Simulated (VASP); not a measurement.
# TaF3 (Pm-3m) in VASP: single point with PBE

Aim: the single point of TaF3 with PBE.

Program: VASP 6.6.1. These are calculated values, not measurements. Logs are shortened: lines on timing, memory, paths and dates and some standing lists are left out, and cuts for length are marked.

## 1. The cell of the first run

Symmetry: Pm-3m, No. 221, cubic system. The conventional cell has a = 3.901 Å, b = 3.901 Å, c = 3.901 Å, α = 90.00°, β = 90.00°, γ = 90.00°. Within 2.6 Å of Ta (site symmetry m-3m) lie 6 F at 1.95 Å. F (site symmetry 4/mmm) has 2 Ta at 1.95 Å within 2.6 Å.

## 2. Single point, PBE

File INCAR:

```
SYSTEM = TaF3
PREC = Accurate ; ENCUT = 600
EDIFF = 1E-6 ; ISMEAR = 0
SIGMA = 0.05 ; LREAL = .False.
LASPH = .True. ; NELM = 120
ALGO = Normal ; ISIF = 2
LWAVE = .False. ; LCHARG = .False.
GGA = PE ; NBANDS = 24
GGA_COMPAT = .False.
```

File KPOINTS:

```
regular mesh
0
Gamma
  10 10 10
  0 0 0
```

File POSCAR:

```
TaF3
1.0
    3.9012000000      0.0000000000      0.0000000000
    0.0000000000      3.9012000000      0.0000000000
    0.0000000000      0.0000000000      3.9012000000
Ta F
1 3
Direct
    0.0000000000      0.0000000000      0.0000000000
    0.5000000000      0.0000000000      0.0000000000
    0.0000000000      0.5000000000      0.0000000000
    0.0000000000      0.0000000000      0.5000000000
```

Potentials or basis: VASP PAW PBE potentials, release 64 (Ta_pv, F).

On the command line:

```console
cat potpaw_PBE.64/Ta_pv/POTCAR potpaw_PBE.64/F/POTCAR > POTCAR
mpirun -np 1 vasp_std > vasp.out
```

OUTCAR:

```text
SYSTEM = TaF3
   PREC = Accurate
   ENCUT = 600
   EDIFF = 1E-6
   ISMEAR = 0
   LREAL = .False.
   LASPH = .True.
   NELM = 120
   ISIF = 2
   GGA = PE

 ion  position               nearest neighbor table
   1  0.000  0.000  0.000-   2 1.95   3 1.95   4 1.95   4 1.95   3 1.95   2 1.95
   2  0.500  0.000  0.000-   1 1.95   1 1.95
   3  0.000  0.500  0.000-   1 1.95   1 1.95
   4  0.000  0.000  0.500-   1 1.95   1 1.95

  LATTYP: Found a simple cubic cell.
 ALAT       =     3.9012000000

  Lattice vectors:

 A1 = (   3.9012000000,   0.0000000000,   0.0000000000)
 A2 = (   0.0000000000,   3.9012000000,   0.0000000000)
 A3 = (   0.0000000000,   0.0000000000,   3.9012000000)

Analysis of symmetry for initial positions (statically):
=====================================================================
 Subroutine PRICEL returns:
 Original cell was already a primitive cell.

 Routine SETGRP: Setting up the symmetry group for a
 simple cubic supercell.

 Subroutine GETGRP returns: Found 48 space group operations
 (whereof 48 operations were pure point group operations)
 out of a pool of 48 trial point group operations.

The static configuration has the point symmetry O_h .

Analysis of symmetry for dynamics (positions and initial velocities):
=====================================================================
 Subroutine PRICEL returns:
 Original cell was already a primitive cell.

 Routine SETGRP: Setting up the symmetry group for a
 simple cubic supercell.

 Subroutine GETGRP returns: Found 48 space group operations
 (whereof 48 operations were pure point group operations)
 out of a pool of 48 trial point group operations.

The dynamic configuration has the point symmetry O_h .

 Subroutine INISYM returns: Found 48 space group operations
 (whereof 48 operations are pure point group operations),
 and found     1 'primitive' translations

----------------------------------------------------------------------------------------

                                     Primitive cell

  volume of cell :      59.3738

  direct lattice vectors                    reciprocal lattice vectors
     3.901200000  0.000000000  0.000000000     0.256331385  0.000000000  0.000000000
     0.000000000  3.901200000  0.000000000     0.000000000  0.256331385  0.000000000
     0.000000000  0.000000000  3.901200000     0.000000000  0.000000000  0.256331385

  length of vectors
     3.901200000  3.901200000  3.901200000     0.256331385  0.256331385  0.256331385

  position of ions in fractional coordinates (direct lattice)
     0.000000000  0.000000000  0.000000000
     0.500000000  0.000000000  0.000000000
     0.000000000  0.500000000  0.000000000
     0.000000000  0.000000000  0.500000000

  ion indices of the primitive-cell ions
   primitive index   ion index
                 1           1
                 2           2
                 3           3
                 4           4

----------------------------------------------------------------------------------------

 KPOINTS: regular mesh

Automatic generation of k-mesh.
 Grid dimensions read from file:
 generate k-points for:   10   10   10

 Generating k-lattice:

  Cartesian coordinates                     Fractional coordinates (reciprocal lattice)
     0.025633139  0.000000000  0.000000000     0.100000000  0.000000000  0.000000000
     0.000000000  0.025633139  0.000000000     0.000000000  0.100000000  0.000000000
     0.000000000  0.000000000  0.025633139     0.000000000  0.000000000  0.100000000

  Length of vectors
     0.025633139  0.025633139  0.025633139

  Shift w.r.t. Gamma in fractional coordinates (k-lattice)
     0.000000000  0.000000000  0.000000000

 Subroutine IBZKPT returns following result:
 ===========================================

 Found     56 irreducible k-points:

 Following reciprocal coordinates:
            Coordinates               Weight
  0.000000  0.000000  0.000000      1.000000
  0.100000  0.000000  0.000000      6.000000
  0.200000  0.000000  0.000000      6.000000
  0.300000  0.000000  0.000000      6.000000
  0.400000  0.000000  0.000000      6.000000
  0.500000  0.000000  0.000000      3.000000
[... 16 lines left out ...]
  0.200000  0.100000  0.100000     24.000000
  0.300000  0.100000  0.100000     24.000000
 [... further k-points ...]
   k-points           NKPTS =     56   k-points in BZ     NKDIM =     56   number of bands    NBANDS=     24
   number of dos      NEDOS =    301   number of ions     NIONS =      4
   total plane-waves  NPLWV =  32768
   dimension x,y,z NGX =    32 NGY =   32 NGZ =   32
   dimension x,y,z NGXF=    64 NGYF=   64 NGZF=   64
   ions per type =               1   3
   NGX,Y,Z   is equivalent  to a cutoff of  13.64, 13.64, 13.64 a.u.
   NGXF,Y,Z  is equivalent  to a cutoff of  27.27, 27.27, 27.27 a.u.
 SYSTEM =  TaF3
   PREC   = accura    normal or accurate (medium, high low for compatibility)
   ISTART =      0    job   : 0-new  1-cont  2-samecut
   ICHARG =      2    charge: 1-file 2-atom 10-const
   ISPIN  =      1    spin polarized calculation?
   LNONCOLLINEAR =      F non collinear calculations
   LSORBIT =      F    spin-orbit coupling
   LASPH  =      T    aspherical Exc in radial PAW
   ENCUT  =  600.0 eV  44.10 Ry    6.64 a.u.   7.79  7.79  7.79*2*pi/ulx,y,z
   NELM   =    120;   NELMIN=  2; NELMDL= -5     # of ELM steps
   EDIFF  = 0.1E-05   stopping-criterion for ELM
   LREAL  =      F    real-space projection
   EDIFFG = 0.1E-04   stopping-criterion for IOM
   NSW    =      0    number of steps for IOM
   IBRION =     -1    ionic relax: 0-MD 1-quasi-New 2-CG
   NFREE  =      0    steps in history (QN), initial steepest desc. (CG)
   ISIF   =      2    stress and relaxation
   ISYM   =      2    0-nonsym 1-usesym 2-fastsym
   POTIM  = 0.5000    time-step for ionic-motion
   TEBEG  =    0.0;   TEEND  =   0.0 temperature during run
   PSTRESS=    0.0 pullay stress
   NELECT =      32.0000    total number of electrons
   NUPDOWN=      -1.0000    fix difference up-down
   EMIN   =  10.00;   EMAX   =-10.00  energy-range for DOS
   EFERMI =   0.00;   METHOD = LEGACY
   ISMEAR =     0;   SIGMA  =   0.05  broadening in eV -4-tet -1-fermi 0-gaus
   EFERMI_NEDOS =   21; number of points for ismear=-14 and -15
   IALGO  =     38    algorithm
   IMIX   =      4    mixing-type and parameters
     AMIX     =   0.40;   BMIX     =  1.00
     AMIX_MAG =   1.60;   BMIX_MAG =  1.00
  volume/ion in A,a.u.               =      14.84       100.17
  Fermi-wavevector in a.u.,A,eV,Ry     =   1.332273  2.517631 24.149685  1.774952
  Thomas-Fermi vector in A             =   2.461221
   LORBIT       =      0    0 simple, 1 ext, 2 COOP (PROOUT), +10 PAW based schemes
   GGA     = PE    functional components
   LHFCALC =     F    Hartree Fock is set to
   AEXX    =    0.0000 exact exchange contribution
   IVDW    =     0    specifies the selected vdW correction
   LEPSILON=     F    determine dielectric tensor
   LRPA    =     F    only Hartree local field effects (RPA)
 non-spin polarized calculation
 Gauss-broadening in eV      SIGMA  =   0.05
  energy-cutoff  :      600.00
  volume of cell :       59.37
 maximum number of plane-waves:      2000
 NGX is ok and might be reduce to    32

 number of electron      31.9999957 magnetization

 Free energy of the ion-electron system (eV)
  ---------------------------------------------------
  ext. energy  EPLUGINS =         0.00000000
  ---------------------------------------------------
  free energy    TOTEN  =       -26.02465166 eV

  energy without entropy =      -26.01985101  energy(sigma->0) =      -26.02225134

 E-fermi :   4.9506     XC(G=0):  -9.0362

 val. band max:        4.9475087990   @ k =   0.3000   0.3000   0.1000
 cond. band min:       4.9517414130   @ k =   0.1000   0.1000   0.1000
 fundamental gap:      0.0042326140
 Fermi energy:         4.9505515361

 k-point     1 :       0.0000    0.0000    0.0000
  band No.  band energies     occupation
      1     -32.0720      2.00000
      2     -32.0720      2.00000
      3     -32.0720      2.00000
      4     -24.1290      2.00000
      5     -23.8010      2.00000
      6     -23.8010      2.00000
[... 16 lines left out ...]
     23      13.6032      0.00000
     24      13.9487      0.00000

 k-point     2 :       0.1000    0.0000    0.0000
  band No.  band energies     occupation
      1     -32.1112      2.00000
      2     -32.0715      2.00000
      3     -32.0715      2.00000
      4     -24.0924      2.00000
      5     -23.8004      2.00000
      6     -23.7229      2.00000
[... 16 lines left out ...]
     23      13.6900      0.00000
     24      13.9024      0.00000

 k-point     3 :       0.2000    0.0000    0.0000
  band No.  band energies     occupation
      1     -32.2104      2.00000
      2     -32.0700      2.00000
      3     -32.0700      2.00000
      4     -24.0460      2.00000
      5     -23.7988      2.00000
      6     -23.4656      2.00000
[... 16 lines left out ...]
     23      13.9289      0.00000
     24      14.1705      0.00000

 k-point     4 :       0.3000    0.0000    0.0000
  band No.  band energies     occupation
      1     -32.3271      2.00000
      2     -32.0681      2.00000
      3     -32.0681      2.00000
      4     -24.0238      2.00000
      5     -23.7968      2.00000
      6     -23.1033      2.00000
[... 16 lines left out ...]
     23      14.2520      0.00000
     24      14.6280      0.00000

 k-point     5 :       0.4000    0.0000    0.0000
  band No.  band energies     occupation
      1     -32.4172      2.00000
      2     -32.0666      2.00000
      3     -32.0666      2.00000
      4     -24.0141      2.00000
      5     -23.7952      2.00000
      6     -22.7923      2.00000
[... 451 lines left out ...]
 k-point    22 :       0.1000    0.1000    0.1000
  band No.  band energies     occupation
      1     -32.1108      2.00000
      2     -32.1097      2.00000
      3     -32.1097      2.00000
      4     -23.9942      2.00000
      5     -23.6955      2.00000
      6     -23.6955      2.00000
[... 16 lines left out ...]
     23      12.8099      0.00000
     24      12.8428      0.00000

 k-point    23 :       0.2000    0.1000    0.1000
  band No.  band energies     occupation
      1     -32.2093      2.00000
      2     -32.1089      2.00000
      3     -32.1082      2.00000
      4     -23.9265      2.00000
      5     -23.6939      2.00000
      6     -23.4596      2.00000
[... 16 lines left out ...]
     23      13.0569      0.00000
     24      13.0592      0.00000

 k-point    24 :       0.3000    0.1000    0.1000
  band No.  band energies     occupation
      1     -32.3259      2.00000
      2     -32.1070      2.00000
      3     -32.1063      2.00000
      4     -23.9002      2.00000
      5     -23.6918      2.00000
      6     -23.1015      2.00000
[... 16 lines left out ...]
     23      13.4571      0.00000
     24      13.4742      0.00000

 [... further k-points ...]

------------------------ aborting loop because EDIFF is reached ----------------------------------------

  FORCE on cell =-STRESS in cart. coord.  units (eV):
  Direction    XX          YY          ZZ          XY          YZ          ZX
  --------------------------------------------------------------------------------------
  -------------------------------------------------------------------------------------
  Total        9.5874028      9.5874028      9.5874028      0.0000000     -0.0000000      0.0000000
  in kB      258.7121992    258.7121992    258.7121992      0.0000000     -0.0000000      0.0000000
  external PRESSURE =     258.7121992 kB  Pullay stress =       0.0000000 kB

 VOLUME and BASIS-vectors are now :
 -----------------------------------------------------------------------------
  energy-cutoff  :      600.00
  volume of cell :       59.37
      direct lattice vectors                 reciprocal lattice vectors
     3.901200000  0.000000000  0.000000000     0.256331385  0.000000000  0.000000000
     0.000000000  3.901200000  0.000000000     0.000000000  0.256331385  0.000000000
     0.000000000  0.000000000  3.901200000     0.000000000  0.000000000  0.256331385

 POSITION                                       TOTAL-FORCE (eV/Angst)
 -----------------------------------------------------------------------------------
      0.00000      0.00000      0.00000         0.000000      0.000000      0.000000
      1.95060      0.00000      0.00000         0.000000      0.000000      0.000000
      0.00000      1.95060      0.00000         0.000000      0.000000      0.000000
      0.00000      0.00000      1.95060         0.000000      0.000000      0.000000
 -----------------------------------------------------------------------------------
    total drift:                                0.000000      0.000000     -0.000000

  FREE ENERGIE OF THE ION-ELECTRON SYSTEM (eV)
  ---------------------------------------------------
  free  energy   TOTEN  =       -26.0246516648 eV

  energy  without entropy=      -26.0198510128  energy(sigma->0) =      -26.02225134
```

Run time: 48 s. Hardware: 1 thread of Intel Xeon 8481C, shared host; peak memory 0.23 GiB.

What came out:

| Item | Value |
| --- | --- |
| Free energy | -26.0247 eV |
| Pressure | 25.9 GPa |
| Band gap on the k mesh | zero (bands 16 and 17 overlap by 3.02 eV) |

Caveat: the cell stands under pressure; spin-orbit coupling is left out, which moves the levels of the heavy elements.
